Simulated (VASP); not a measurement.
# Si31C33 (a cell with a defect) in VASP: notebook

The runs below take Si31C33 (a cell with a defect) through single point, with PBEsol.

Program: VASP 6.6.1. These are calculated values, not measurements. Logs are shortened: lines on timing, memory, paths and dates and some standing lists are left out, and cuts for length are marked.

### 1 The cell of the first run

The cell holds a defect, 64 atoms: a = 8.714 Å, b = 8.714 Å, c = 8.714 Å, α = 90.00°, β = 90.00°, γ = 90.00°.

### 2 Single point, PBEsol

Contents of INCAR:

```
SYSTEM = Si31C33
PREC     = Accurate       ! precision mode
ENCUT    = 520            ! plane-wave cutoff, eV
EDIFF    = 1E-6           ! SCF threshold, eV
ISMEAR   = -1             ! smearing method
SIGMA    = 0.05           ! smearing width, eV
LREAL    = Auto         
LASPH    = .TRUE.         ! aspherical terms in the spheres
NELM     = 60             ! most SCF steps
ALGO     = Normal         ! electronic algorithm
ISIF     = 2              ! what is computed and relaxed
LWAVE    = .FALSE.        ! write WAVECAR
LCHARG   = .FALSE.        ! write CHGCAR
GGA      = PS             ! functional
NBANDS   = 166            ! bands
NELECT   = 254.0        
ISYM     = 0
```

Contents of KPOINTS:

```
Automatic mesh
0
Gamma
  1 1 1
  0.25 0.25 0.25
```

Contents of POSCAR:

```
Si31C33
1.0
    8.7137060000      0.0000000000      0.0000000000
    0.0000000000      8.7137060000      0.0000000000
    0.0000000000      0.0000000000      8.7137060000
Si C
31 33
Direct
    0.0002800000      0.0006680000      0.9998800000
    0.0007170000      0.0009540000      0.4998880000
    0.0006960000      0.5002650000      0.9997140000
    0.0006600000      0.5005110000      0.4998750000
    0.4997520000      0.0009150000      0.9997010000
    0.5001130000      0.0009050000      0.4998930000
    0.5001700000      0.5005690000      0.9996140000
    0.2507050000      0.2510350000      0.9993080000
    0.2545170000      0.2548910000      0.4985830000
    0.2505240000      0.7505450000      0.0001080000
    0.2546530000      0.7465470000      0.5014300000
    0.7501740000      0.2509350000      0.0000570000
    0.7463820000      0.2549260000      0.5014270000
    0.7499810000      0.7503340000      0.9994650000
    0.7468600000      0.7470590000      0.4983270000
    0.2507460000      0.0005060000      0.2501920000
    0.2505350000      0.0012220000      0.7495950000
    0.2545890000      0.4993480000      0.2540520000
    0.2544770000      0.5018010000      0.7454050000
    0.7500110000      0.0010730000      0.2502280000
    0.7500120000      0.0005070000      0.7494940000
    0.7467110000      0.5017730000      0.2536240000
    0.7465880000      0.4990090000      0.7454850000
    0.0002270000      0.2511110000      0.2502090000
    0.0009120000      0.2509270000      0.7495550000
    0.0008050000      0.7503490000      0.2502260000
    0.0001990000      0.7503700000      0.7495330000
    0.4989690000      0.2549590000      0.2540630000
    0.5012930000      0.2546870000      0.7454970000
    0.5012560000      0.7469590000      0.2535770000
    0.4985910000      0.7467200000      0.7454000000
    0.5018860000      0.5017240000      0.4989670000
    0.1244700000      0.1252100000      0.1256110000
    0.1267060000      0.1274860000      0.6248710000
    0.1265880000      0.6244480000      0.1279730000
    0.1241900000      0.6250340000      0.6255350000
    0.6237090000      0.1273230000      0.1279300000
    0.6242160000      0.1249920000      0.6254670000
    0.6240110000      0.6247690000      0.1256410000
    0.6086170000      0.6094430000      0.6102250000
    0.3743120000      0.3750420000      0.1253810000
    0.3890400000      0.3898420000      0.6108460000
    0.3746880000      0.8729340000      0.1276450000
    0.3741680000      0.8754530000      0.6256070000
    0.8721770000      0.3754420000      0.1276340000
    0.8747140000      0.3749870000      0.6255530000
    0.8740870000      0.8748410000      0.1258160000
    0.8720580000      0.8728350000      0.6251820000
    0.3743920000      0.1251250000      0.3755180000
    0.3748940000      0.1273650000      0.8731810000
    0.3892690000      0.6104290000      0.3906220000
    0.3741500000      0.6248970000      0.8755820000
    0.8719740000      0.1273420000      0.3760610000
    0.8742600000      0.1251540000      0.8753920000
    0.8743500000      0.6247250000      0.3757450000
    0.8718950000      0.6243970000      0.8733400000
    0.1244020000      0.3751360000      0.3755290000
    0.1266930000      0.3756710000      0.8731000000
    0.1266720000      0.8726500000      0.3761140000
    0.1243420000      0.8750160000      0.8754340000
    0.6097590000      0.3901050000      0.3906820000
    0.6240440000      0.3749810000      0.8754540000
    0.6239300000      0.8749570000      0.3757610000
    0.6235630000      0.8726310000      0.8732720000
```

Potentials or basis: VASP PAW PBE potentials, release 64 (Si, C).

The run is started by

```bash
$ cat potpaw_PBE.64/Si/POTCAR potpaw_PBE.64/C/POTCAR > POTCAR
$ mpirun -np 1 vasp_std > vasp.out
```

OUTCAR:

```text
SYSTEM = Si31C33
   PREC = Accurate
   ENCUT = 520
   EDIFF = 1E-6
   ISMEAR = -1
   LREAL = Auto
   LASPH = .TRUE.
   NELM = 60
   ISIF = 2
   GGA = PS
   NELECT = 254.0
   ISYM = 0

 ion  position               nearest neighbor table
   1  0.000  0.001  1.000-  60 1.88  33 1.88  54 1.89  47 1.90  10 3.08  12 3.08  17 3.08  25 3.08
                            20 3.08  14 3.08  27 3.08  21 3.08  26 3.08  24 3.09  16 3.09   8 3.09
   2  0.001  0.001  0.500-  34 1.90  59 1.90  53 1.91  48 1.92  17 3.08  25 3.08  16 3.08  24 3.08
                            27 3.08  26 3.08  21 3.08  20 3.08   9 3.13  15 3.13  13 3.13  11 3.13
   3  0.001  0.500  1.000-  58 1.90  35 1.90  56 1.91  45 1.92   8 3.08  25 3.08  24 3.08  12 3.08
                            10 3.08  27 3.08  26 3.08  14 3.09  22 3.13  19 3.13  18 3.13  23 3.13
   4  0.001  0.501  0.500-  57 1.88  36 1.88  55 1.88  46 1.90  24 3.08  25 3.08  19 3.08  26 3.08
                            27 3.08   9 3.08  23 3.08  18 3.08  13 3.08  11 3.08  22 3.08  15 3.08
   5  0.500  0.001  1.000-  50 1.90  64 1.90  37 1.90  43 1.92   8 3.08  17 3.08  16 3.08  10 3.08
                            12 3.08  21 3.08  20 3.09  14 3.09  30 3.13  29 3.13  28 3.13  31 3.13
   6  0.500  0.001  0.500-  38 1.88  63 1.88  49 1.88  44 1.90  16 3.08  17 3.08  29 3.08  21 3.08
                            20 3.08   9 3.08  31 3.08  11 3.08  28 3.08  30 3.08  13 3.08  15 3.08
   7  0.500  0.501  1.000-  62 1.88  39 1.88  52 1.88  41 1.90   8 3.07  14 3.08  10 3.08  12 3.08
                            19 3.08  29 3.08  18 3.08  28 3.08  30 3.08  31 3.08  22 3.08  23 3.08
   8  0.251  0.251  0.999-  41 1.88  50 1.88  58 1.89  33 1.90   7 3.07   5 3.08   3 3.08  17 3.08
                            25 3.08   1 3.09  24 3.09  16 3.09  28 3.10  18 3.10  29 3.11  19 3.11
   9  0.255  0.255  0.499-  49 1.88  57 1.88  34 1.92  42 1.93  28 3.01  18 3.01  29 3.04  19 3.04
                             4 3.08   6 3.08  24 3.10  16 3.10  25 3.11  17 3.11   2 3.13
  10  0.251  0.751  0.000-  52 1.88  43 1.88  60 1.89  35 1.90   5 3.08   7 3.08  26 3.08  16 3.08
                             3 3.08   1 3.08  27 3.09  17 3.09  31 3.10  19 3.10  30 3.11  18 3.11
  11  0.255  0.747  0.501-  44 1.88  36 1.89  59 1.91  51 1.93  31 3.01  19 3.01  30 3.05  18 3.05
                             6 3.08   4 3.08  27 3.10  17 3.10  26 3.11  16 3.11   2 3.13
[... 71 lines left out ...]
  63  0.624  0.875  0.376-  30 1.88  15 1.88   6 1.88  20 1.90
  64  0.624  0.873  0.873-  14 1.89  21 1.90   5 1.90  31 1.91

IMPORTANT INFORMATION: All symmetrisations will be switched off!
NOSYMM: (Re-)initialisation of all symmetry stuff for point group C_1.

----------------------------------------------------------------------------------------

                                     Primitive cell

  volume of cell :     661.6201

  direct lattice vectors                    reciprocal lattice vectors
     8.713706000  0.000000000  0.000000000     0.114761733  0.000000000  0.000000000
     0.000000000  8.713706000  0.000000000     0.000000000  0.114761733  0.000000000
     0.000000000  0.000000000  8.713706000     0.000000000  0.000000000  0.114761733

  length of vectors
     8.713706000  8.713706000  8.713706000     0.114761733  0.114761733  0.114761733

  position of ions in fractional coordinates (direct lattice)
     0.000280000  0.000668000  0.999880000
     0.000717000  0.000954000  0.499888000
     0.000696000  0.500265000  0.999714000
     0.000660000  0.500511000  0.499875000
     0.499752000  0.000915000  0.999701000
     0.500113000  0.000905000  0.499893000
[... 56 lines left out ...]
     0.623930000  0.874957000  0.375761000
     0.623563000  0.872631000  0.873272000

  ion indices of the primitive-cell ions
   primitive index   ion index
                 1           1
                 2           2
                 3           3
                 4           4
                 5           5
                 6           6
[... 56 lines left out ...]
                63          63
[... 47 lines left out ...]
   TEBEG  =    0.0;   TEEND  =   0.0 temperature during run
   PSTRESS=    0.0 pullay stress
   NELECT =     254.0000    total number of electrons
   NUPDOWN=      -1.0000    fix difference up-down
   EMIN   =  10.00;   EMAX   =-10.00  energy-range for DOS
   EFERMI =   0.00;   METHOD = LEGACY
   ISMEAR =    -1;   SIGMA  =   0.05  broadening in eV -4-tet -1-fermi 0-gaus
   EFERMI_NEDOS =   21; number of points for ismear=-14 and -15
   IALGO  =     38    algorithm
   IMIX   =      4    mixing-type and parameters
     AMIX     =   0.40;   BMIX     =  1.00
     AMIX_MAG =   1.60;   BMIX_MAG =  1.00
  volume/ion in A,a.u.               =      10.34        69.76
  Fermi-wavevector in a.u.,A,eV,Ry     =   1.189825  2.248444 19.261551  1.415684
  Thomas-Fermi vector in A             =   2.325924
   LORBIT       =      0    0 simple, 1 ext, 2 COOP (PROOUT), +10 PAW based schemes
   GGA     = PS    functional components
   LHFCALC =     F    Hartree Fock is set to
   AEXX    =    0.0000 exact exchange contribution
   IVDW    =     0    specifies the selected vdW correction
   LEPSILON=     F    determine dielectric tensor
   LRPA    =     F    only Hartree local field effects (RPA)
 non-spin polarized calculation
  energy-cutoff  :      520.00
  volume of cell :      661.62
 maximum number of plane-waves:     17779
 NGX is ok and might be reduce to    70

 number of electron     253.9999980 magnetization

 Free energy of the ion-electron system (eV)
  ---------------------------------------------------
  ext. energy  EPLUGINS =         0.00000000
  ---------------------------------------------------
  free energy    TOTEN  =      -525.27291073 eV

  energy without entropy =     -525.15206139  energy(sigma->0) =     -525.21248606

 E-fermi :   7.7403     XC(G=0): -11.4569

 val. band max:        7.7197161519   @ k =  -0.2500  -0.2500   0.2500
 cond. band min:       7.7976547646   @ k =   0.2500  -0.2500   0.2500
 fundamental gap:      0.0779386127
 Fermi energy:         7.7403053417

 k-point     1 :       0.2500    0.2500    0.2500
  band No.  band energies     occupation
      1      -7.4067      2.00000
      2      -6.7692      2.00000
      3      -6.3475      2.00000
      4      -6.3448      2.00000
      5      -5.8908      2.00000
      6      -5.5820      2.00000
[... 557 lines left out ...]
    138      12.1721      0.00000
    139      12.1841      0.00000
 [bands above 139 left out]

------------------------ aborting loop because EDIFF is reached ----------------------------------------

  FORCE on cell =-STRESS in cart. coord.  units (eV):
  Direction    XX          YY          ZZ          XY          YZ          ZX
  --------------------------------------------------------------------------------------
  -------------------------------------------------------------------------------------
  Total      -34.7119396    -34.6853980    -34.7108347     -2.4826211      3.6887422      2.2364754
  in kB      -84.0583297    -83.9940566    -84.0556539     -6.0119078      8.9326472      5.4158422
  external PRESSURE =     -84.0360134 kB  Pullay stress =       0.0000000 kB

 VOLUME and BASIS-vectors are now :
 -----------------------------------------------------------------------------
  energy-cutoff  :      520.00
  volume of cell :      661.62
      direct lattice vectors                 reciprocal lattice vectors
     8.713706000  0.000000000  0.000000000     0.114761733  0.000000000  0.000000000
     0.000000000  8.713706000  0.000000000     0.000000000  0.114761733  0.000000000
     0.000000000  0.000000000  8.713706000     0.000000000  0.000000000  0.114761733

 POSITION                                       TOTAL-FORCE (eV/Angst)
 -----------------------------------------------------------------------------------
      0.00244      0.00582      8.71266        -0.108912     -0.063374      0.083439
      0.00625      0.00831      4.35588        -0.141149     -0.092806      0.065829
      0.00606      4.35916      8.71121        -0.134202      0.008346      0.072753
      0.00575      4.36131      4.35576        -0.130491     -0.042993      0.073909
      4.35469      0.00797      8.71110        -0.009673     -0.083725      0.076428
      4.35784      0.00789      4.35592        -0.082078     -0.082873      0.069082
[... 56 lines left out ...]
      5.43674      7.62412      3.27427         0.131199      0.092414     -0.093514
      5.43354      7.60385      7.60944         0.103538      0.078108     -0.093504
 -----------------------------------------------------------------------------------
    total drift:                                0.001513     -0.012011      0.004243

  FREE ENERGIE OF THE ION-ELECTRON SYSTEM (eV)
  ---------------------------------------------------
  free  energy   TOTEN  =      -525.2729107342 eV

  energy  without entropy=     -525.1520613851  energy(sigma->0) =     -525.21248606
```

Wall time 11 min (1 thread of Intel Xeon Platinum 8488C (Sapphire Rapids), shared host); peak memory 0.79 GiB.

Results:

| Quantity | Value |
| --- | --- |
| Free energy | -525.2729 eV |
| Largest force | 0.306 eV/Å |

Forces on the atoms (eV/Å):
```
Si  -0.109 -0.063  0.083
Si  -0.141 -0.093  0.066
Si  -0.134  0.008  0.073
Si  -0.130 -0.043  0.074
Si  -0.010 -0.084  0.076
Si  -0.082 -0.083  0.069
Si  -0.091 -0.052  0.084
Si  -0.115 -0.065  0.100
Si  -0.088 -0.054  0.066
Si  -0.104 -0.098  0.066
Si  -0.132 -0.046  0.041
Si  -0.149 -0.060  0.068
Si  -0.102 -0.095  0.038
Si  -0.130 -0.074  0.090
Si  -0.180 -0.109  0.127
Si  -0.128 -0.067  0.058
Si  -0.113 -0.079  0.072
Si  -0.091 -0.038  0.055
Si  -0.094 -0.035  0.107
Si  -0.122 -0.079  0.065
Si  -0.124 -0.087  0.090
Si  -0.128 -0.040  0.054
Si  -0.183 -0.008  0.104
Si  -0.122 -0.087  0.051
Si  -0.127 -0.067  0.077
Si  -0.127 -0.065  0.062
Si  -0.144 -0.068  0.089
Si  -0.072 -0.055  0.055
Si  -0.064 -0.040  0.097
Si  -0.064 -0.076  0.067
Si  -0.053 -0.112  0.106
C   -0.241 -0.149  0.114
C    0.109  0.064 -0.065
C    0.107  0.057 -0.063
C    0.119  0.053 -0.087
C    0.128  0.054 -0.082
C    0.094  0.076 -0.082
C    0.102  0.076 -0.074
C    0.120  0.078 -0.083
C    0.243  0.171 -0.047
C    0.110  0.071 -0.063
C    0.114  0.057 -0.117
C    0.100  0.061 -0.054
C    0.103  0.065 -0.087
C    0.108  0.063 -0.051
C    0.118  0.057 -0.082
C    0.107  0.054 -0.070
C    0.125  0.068 -0.100
C    0.094  0.060 -0.050
C    0.079  0.072 -0.077
C    0.133  0.010 -0.090
C    0.103  0.086 -0.084
C    0.114  0.086 -0.050
C    0.106  0.067 -0.080
C    0.139  0.078 -0.085
C    0.131  0.054 -0.099
C    0.108  0.054 -0.059
C    0.115  0.040 -0.070
C    0.120  0.075 -0.053
C    0.118  0.062 -0.081
C    0.052  0.078 -0.093
C    0.141  0.049 -0.081
C    0.131  0.092 -0.094
C    0.104  0.078 -0.094
```

Caveat: the cell carries a net charge on a neutralising background, which shifts energy and pressure; the cell is charged against a uniform background, so pressure and absolute levels hang on convention; the PAW data sets were made with another functional, which shifts forces and pressure a little.

(Continued in part 2 of 2.)
